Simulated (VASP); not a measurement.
Set up this calculation in VASP 6.6.1, as the native input.

```yaml
Task: G0W0 quasiparticle levels
Functional: LDA
Potentials_or_basis: VASP PAW LDA potentials, release 64 (Pb_d_GW, S_GW)
Cutoff: 500 eV
k_mesh: 4 × 4 × 4
Occupations: gaussian, width 0.01 eV
Spin: no spin polarisation
Dipole_correction: no
GW_scheme: G0W0
GW_iterations: 1
Cutoff_of_the_response_function: 140
Frequency_points: 96
Empty_bands: 200
Further_INCAR_settings: ALGO = EVGW0; EDIFF = 1e-08; NBANDS = 211
```

Crystal: PbS.

```xyz
2
Lattice="0.0000 2.9872 2.9872 2.9872 0.0000 2.9872 2.9872 2.9872 0.0000" Properties=species:S:1:pos:R:3 pbc="T T T"
Pb    0.0000    0.0000    0.0000
S     2.9872    2.9872    2.9872
```

One way to write it, as run:

POSCAR

```
PbS
1.0
    0.0000000000      2.9872326629      2.9872326629
    2.9872326629      0.0000000000      2.9872326629
    2.9872326629      2.9872326629      0.0000000000
Pb S
1 1
Direct
    0.0000000000      0.0000000000      0.0000000000
    0.5000000000      0.5000000000      0.5000000000
```

INCAR.step1

```
PREC = Accurate
ENCUT = 500
EDIFF = 1E-8
ISMEAR = 0
SIGMA = 0.01
LREAL = False
LASPH = True
NELM = 60
ALGO = Normal
LWAVE = True
LCHARG = False
GGA = CA
```

INCAR.step2

```
PREC = Accurate
ENCUT = 500
EDIFF = 1E-8
ISMEAR = 0
SIGMA = 0.01
LREAL = False
LASPH = True
NELM = 1
ALGO = Exact
LWAVE = True
LCHARG = False
GGA = CA
NBANDS = 211
LOPTICS = True
ISTART = 1
```

INCAR.step3

```
PREC = Accurate
ENCUT = 500
EDIFF = 1E-8
ISMEAR = 0
SIGMA = 0.01
LREAL = False
LASPH = True
ALGO = EVGW0
LWAVE = False
LCHARG = False
GGA = CA
NELMGW = 1
NBANDS = 211
ENCUTGW = 140.0
NOMEGA = 96
PRECFOCK = Fast
ISTART = 1
NBANDSGW = 19
OMEGAMAX = 20
```

KPOINTS

```
Automatic mesh
0
Gamma
  4 4 4
```

Potentials or basis: VASP PAW LDA potentials, release 64 (Pb_d_GW, S_GW).

The run is started by

```sh
$ cat potpaw_LDA.64/Pb_d_GW/POTCAR potpaw_LDA.64/S_GW/POTCAR > POTCAR
$ cp INCAR.step1 INCAR
$ mpirun -np 1 vasp_std > vasp.out
$ cp INCAR.step2 INCAR
$ mpirun -np 1 vasp_std > vasp.out
$ cp INCAR.step3 INCAR
$ mpirun -np 1 vasp_std > vasp.out
```

Results of the run:

The quasiparticle gap is 0.72 eV and the least direct quasiparticle gap is 0.72 eV. The band gap of the starting levels on the mesh is 0.28 eV and the least direct gap of the starting levels on the mesh is 0.28 eV.

Caveat: the k points lie up to 0.46 Å⁻¹ apart; bands, screening cutoff and mesh are small and nothing is extrapolated, so the quasiparticle values aren't converged; spin-orbit coupling is left out, which moves the levels of the heavy elements.

It took 12 min on 1 thread of Intel(R) Xeon(R) 6975P-C (Granite Rapids) (shared host), peak memory 0.62 GiB.
